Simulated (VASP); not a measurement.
# HfO2 in VASP: further runs, part 3 of 3

VASP 6.6.1. The steps go on from the part before.

## 5. Single point, PBE+D3(BJ)

This run uses another cell than the first one.

INCAR reads:

```
SYSTEM = HfO2
ALGO = Normal
DIPOL = 0.5 0.5 0.500
EDIFF = 1E-6
ENCUT = 520
GGA = PE
GGA_COMPAT = .FALSE.
IDIPOL = 3
ISIF = 2
ISMEAR = 0
IVDW = 12
LASPH = .TRUE.
LCHARG = .FALSE.
LDIPOL = .TRUE.
LREAL = .FALSE.
LWAVE = .FALSE.
NBANDS = 18
NELM = 120
NELMDL = -8
PREC = Accurate
SIGMA = 0.02
```

KPOINTS reads:

```
k-points
0
G
  9 9 1
  0 0 0
```

POSCAR reads:

```
HfO2
1.0
    3.2429183100      0.0000000000      0.0000000000
   -1.6214591550      2.8084496388      0.0000000000
    0.0000000000      0.0000000000     32.0000000000
Hf O
1 2
Direct
    0.0000000000      0.0000000000      0.5000000000
    0.3333333333      0.6666666667      0.5304231447
    0.6666666667      0.3333333333      0.4695768553
```

Potentials or basis: VASP PAW PBE potentials, release 64 (Hf_pv, O).

Command:

```
> cat potpaw_PBE.64/Hf_pv/POTCAR potpaw_PBE.64/O/POTCAR > POTCAR
> mpirun -np 1 vasp_std > vasp.out
```

OUTCAR:

```text
SYSTEM = HfO2
   EDIFF = 1E-6
   ENCUT = 520
   GGA = PE
   ISIF = 2
   ISMEAR = 0
   IVDW = 12
   LASPH = .TRUE.
   LREAL = .FALSE.
   NELM = 120
   NELMDL = -8
   PREC = Accurate
 IVDW          = 12

 ion  position               nearest neighbor table
   1  0.000  0.000  0.500-   2 2.11   3 2.11   2 2.11   3 2.11   3 2.11   2 2.11
   2  0.333  0.667  0.530-   1 2.11   1 2.11   1 2.11
   3  0.667  0.333  0.470-   1 2.11   1 2.11   1 2.11

  LATTYP: Found a hexagonal cell.
 ALAT       =     3.2429183100
 C/A-ratio  =     9.8676552848

  Lattice vectors:

 A1 = (   3.2429183100,   0.0000000000,   0.0000000000)
 A2 = (  -1.6214591550,   2.8084496388,   0.0000000000)
 A3 = (   0.0000000000,   0.0000000000,  32.0000000000)

Analysis of symmetry for initial positions (statically):
=====================================================================
 Subroutine PRICEL returns:
 Original cell was already a primitive cell.

 Routine SETGRP: Setting up the symmetry group for a
 hexagonal supercell.

 Subroutine GETGRP returns: Found 12 space group operations
 (whereof 12 operations were pure point group operations)
 out of a pool of 24 trial point group operations.

The static configuration has the point symmetry D_3d.

Analysis of symmetry for dynamics (positions and initial velocities):
=====================================================================
 Subroutine PRICEL returns:
 Original cell was already a primitive cell.

 Routine SETGRP: Setting up the symmetry group for a
 hexagonal supercell.

 Subroutine GETGRP returns: Found 12 space group operations
 (whereof 12 operations were pure point group operations)
 out of a pool of 24 trial point group operations.

The dynamic configuration has the point symmetry D_3d.

 Subroutine INISYM returns: Found 12 space group operations
 (whereof 12 operations are pure point group operations),
 and found     1 'primitive' translations

----------------------------------------------------------------------------------------

                                     Primitive cell

  volume of cell :     291.4423

  direct lattice vectors                    reciprocal lattice vectors
     3.242918310  0.000000000  0.000000000     0.308364228  0.178034170  0.000000000
    -1.621459155  2.808449639  0.000000000     0.000000000  0.356068340  0.000000000
     0.000000000  0.000000000 32.000000000     0.000000000  0.000000000  0.031250000

  length of vectors
     3.242918310  3.242918310 32.000000000     0.356068340  0.356068340  0.031250000

  position of ions in fractional coordinates (direct lattice)
     0.000000000  0.000000000  0.500000000
     0.333333333  0.666666667  0.530423145
     0.666666667  0.333333333  0.469576855

  ion indices of the primitive-cell ions
   primitive index   ion index
                 1           1
                 2           2
                 3           3

----------------------------------------------------------------------------------------

 KPOINTS: k-points

Automatic generation of k-mesh.
 Grid dimensions read from file:
[... 27 lines left out ...]
  0.111111  0.111111  0.000000      6.000000
  0.222222  0.111111  0.000000     12.000000
  0.333333  0.111111  0.000000     12.000000
  0.444444  0.111111  0.000000      6.000000
  0.222222  0.222222  0.000000      6.000000
  0.333333  0.222222  0.000000     12.000000
  0.333333  0.333333  0.000000      2.000000
   k-points           NKPTS =     12   k-points in BZ     NKDIM =     12   number of bands    NBANDS=     18
   number of dos      NEDOS =    301   number of ions     NIONS =      3
   total plane-waves  NPLWV = 138240
   dimension x,y,z NGX =    24 NGY =   24 NGZ =  240
   dimension x,y,z NGXF=    48 NGYF=   48 NGZF=  480
   ions per type =               1   2
   NGX,Y,Z   is equivalent  to a cutoff of  12.30, 12.30, 12.47 a.u.
   NGXF,Y,Z  is equivalent  to a cutoff of  24.61, 24.61, 24.94 a.u.
 SYSTEM =  HfO2
   PREC   = accura    normal or accurate (medium, high low for compatibility)
   ISTART =      0    job   : 0-new  1-cont  2-samecut
   ICHARG =      2    charge: 1-file 2-atom 10-const
   ISPIN  =      1    spin polarized calculation?
   LNONCOLLINEAR =      F non collinear calculations
   LSORBIT =      F    spin-orbit coupling
   LASPH  =      T    aspherical Exc in radial PAW
   ENCUT  =  520.0 eV  38.22 Ry    6.18 a.u.   6.03  6.03 59.50*2*pi/ulx,y,z
   NELM   =    120;   NELMIN=  2; NELMDL= -8     # of ELM steps
   EDIFF  = 0.1E-05   stopping-criterion for ELM
   LREAL  =      F    real-space projection
   EDIFFG = 0.1E-04   stopping-criterion for IOM
   NSW    =      0    number of steps for IOM
   IBRION =     -1    ionic relax: 0-MD 1-quasi-New 2-CG
   NFREE  =      0    steps in history (QN), initial steepest desc. (CG)
   ISIF   =      2    stress and relaxation
   ISYM   =      2    0-nonsym 1-usesym 2-fastsym
   POTIM  = 0.5000    time-step for ionic-motion
   TEBEG  =    0.0;   TEEND  =   0.0 temperature during run
   PSTRESS=    0.0 pullay stress
   NELECT =      22.0000    total number of electrons
   NUPDOWN=      -1.0000    fix difference up-down
   EMIN   =  10.00;   EMAX   =-10.00  energy-range for DOS
   EFERMI =   0.00;   METHOD = LEGACY
   ISMEAR =     0;   SIGMA  =   0.02  broadening in eV -4-tet -1-fermi 0-gaus
   EFERMI_NEDOS =   21; number of points for ismear=-14 and -15
   IALGO  =     38    algorithm
   IMIX   =      4    mixing-type and parameters
     AMIX     =   0.40;   BMIX     =  1.00
     AMIX_MAG =   1.60;   BMIX_MAG =  1.00
  volume/ion in A,a.u.               =      97.15       655.58
  Fermi-wavevector in a.u.,A,eV,Ry     =   0.691881  1.307466  6.513103  0.478700
  Thomas-Fermi vector in A             =   1.773657
   LORBIT       =      0    0 simple, 1 ext, 2 COOP (PROOUT), +10 PAW based schemes
   GGA     = PE    functional components
   LHFCALC =     F    Hartree Fock is set to
   AEXX    =    0.0000 exact exchange contribution
   IVDW    =    12    specifies the selected vdW correction
   LEPSILON=     F    determine dielectric tensor
   LRPA    =     F    only Hartree local field effects (RPA)
 non-spin polarized calculation
 Gauss-broadening in eV      SIGMA  =   0.02
  energy-cutoff  :      520.00
  volume of cell :      291.44
 maximum number of plane-waves:      7944
   NGX = 13   NGY = 13   NGZ =119

 dipolmoment           0.000000      0.000000      0.000000 electrons x Angstroem

 number of electron      22.0000011 magnetization

 dipolmoment           0.000000      0.000000     -0.000000 electrons x Angstroem

 Free energy of the ion-electron system (eV)
  ---------------------------------------------------
  ext. energy  EPLUGINS =         0.00000000
  ---------------------------------------------------
  free energy    TOTEN  =       -29.83663131 eV

  energy without entropy =      -29.83663131  energy(sigma->0) =      -29.83663131

 E-fermi :  -6.5099     XC(G=0):  -1.7578

 val. band max:       -6.6756417606   @ k =   0.2222   0.1111   0.0000
 cond. band min:      -1.7955242578   @ k =   0.4444   0.0000   0.0000
 fundamental gap:      4.8801175027
 Fermi energy:        -6.5098718855

 k-point     1 :       0.0000    0.0000    0.0000
  band No.  band energies     occupation
      1     -35.7397      2.00000
      2     -35.2727      2.00000
      3     -35.2727      2.00000
      4     -23.7140      2.00000
      5     -21.8706      2.00000
      6     -10.1873      2.00000
[... 229 lines left out ...]
      5     -22.3855      2.00000
      6      -9.5539      2.00000
[... 10 lines left out ...]
     17       5.3934      0.00000
     18       6.2101      0.00000

------------------------ aborting loop because EDIFF is reached ----------------------------------------

 vacuum level on the upper side and lower side of the slab       (xc-potential included)        -0.007        -0.007

 Edisp (eV)   -0.32077

 E8    (eV) :    -0.1451

  FORCE on cell =-STRESS in cart. coord.  units (eV):
  Direction    XX          YY          ZZ          XY          YZ          ZX
  --------------------------------------------------------------------------------------
  -------------------------------------------------------------------------------------
  Total      -0.78410    -0.78410    -0.45080     0.00000     0.00000     0.00000
  in kB      -4.31052    -4.31052    -2.47824     0.00000     0.00000     0.00000
  external pressure =       -3.70 kB  Pullay stress =        0.00 kB

 VOLUME and BASIS-vectors are now :
 -----------------------------------------------------------------------------
  energy-cutoff  :      520.00
  volume of cell :      291.44
      direct lattice vectors                 reciprocal lattice vectors
     3.242918310  0.000000000  0.000000000     0.308364228  0.178034170  0.000000000
    -1.621459155  2.808449639  0.000000000     0.000000000  0.356068340  0.000000000
     0.000000000  0.000000000 32.000000000     0.000000000  0.000000000  0.031250000

 POSITION                                       TOTAL-FORCE (eV/Angst)
 -----------------------------------------------------------------------------------
      0.00000      0.00000     16.00000        -0.000000      0.000000      0.000000
     -0.00000      1.87230     16.97354         0.000000      0.000000     -0.207636
      1.62146      0.93615     15.02646        -0.000000      0.000000      0.207636
 -----------------------------------------------------------------------------------
    total drift:                                0.000000      0.000000      0.000000

  FREE ENERGIE OF THE ION-ELECTRON SYSTEM (eV)
  ---------------------------------------------------
  free  energy   TOTEN  =       -30.1574060310 eV

  energy  without entropy=      -30.1574060310  energy(sigma->0) =      -30.15740603

 vacuum level on the upper side and lower side of the slab         1.249         1.249
```

OSZICAR:

```text
N       E                     dE             d eps       ncg     rms          rms(c)
DAV:   1     0.148827177661E+03    0.14883E+03   -0.99172E+03   544   0.885E+02
DAV:   2    -0.111822906105E+02   -0.16001E+03   -0.15257E+03   580   0.201E+02
DAV:   3    -0.349862684462E+02   -0.23804E+02   -0.23731E+02   548   0.808E+01
[... 17 lines left out ...]
DAV:  21    -0.298366078163E+02   -0.54720E-04   -0.19562E-06   528   0.418E-03    0.763E-04
DAV:  22    -0.298366193702E+02   -0.11554E-04   -0.15779E-07   552   0.153E-03    0.439E-04
DAV:  23    -0.298366286704E+02   -0.93001E-05   -0.25621E-07   418   0.149E-03    0.367E-04
DAV:  24    -0.298366306498E+02   -0.19795E-05   -0.68300E-08   486   0.785E-04    0.328E-04
DAV:  25    -0.298366313127E+02   -0.66287E-06   -0.55677E-09   508   0.312E-04
   1 F= -.30157406E+02 E0= -.30157406E+02  d E =-.244061E-32
```

Wall time 2.7 min (1 thread of Intel Xeon 8259CL, shared host); peak memory 0.4 GiB.

Results:

```yaml
Free_energy: -30.1574 eV
Largest_force: 0.208 eV/Å
Band_gap_on_the_k_mesh: 4.88 eV (least direct gap 5.08 eV)
Dispersion_energy_per_atom: -0.107 eV
```

Forces on the atoms (eV/Å):
```
Hf   0.000  0.000  0.000
O    0.000  0.000 -0.208
O    0.000  0.000  0.208
```

Caveat: spin-orbit coupling is left out, which moves the levels of the heavy elements.

## 6. The runs side by side

```csv
cell,smearing,gap on the mesh (eV),largest force (eV/Å)
"a = 3.243, b = 3.243, c = 18.947 Å, angles 90.0, 90.0, 120.0°, 3 atoms",gaussian 0.05 eV,4.88,0.21
"a = 3.243, b = 3.243, c = 21.394 Å, angles 90.0, 90.0, 120.0°, 3 atoms",gaussian 0.05 eV,4.88,0.21
"a = 3.243, b = 3.243, c = 32.000 Å, angles 90.0, 90.0, 120.0°, 3 atoms",gaussian 0.1 eV,4.88,0.21
"a = 3.243, b = 3.243, c = 32.000 Å, angles 90.0, 90.0, 120.0°, 3 atoms",gaussian 0.02 eV,4.88,0.21
```

Alike in all rows: task single point; level PBE+D3(BJ); potentials or basis VASP PAW PBE potentials, release 64 (Hf_pv, O); no spin polarisation; k mesh 9 × 9 × 1; cutoff (eV) 520.

Caveats: spin-orbit coupling is left out, which moves the levels of the heavy elements.

Total energies depend on the potentials used, so only differences within one code and one set of settings carry meaning.
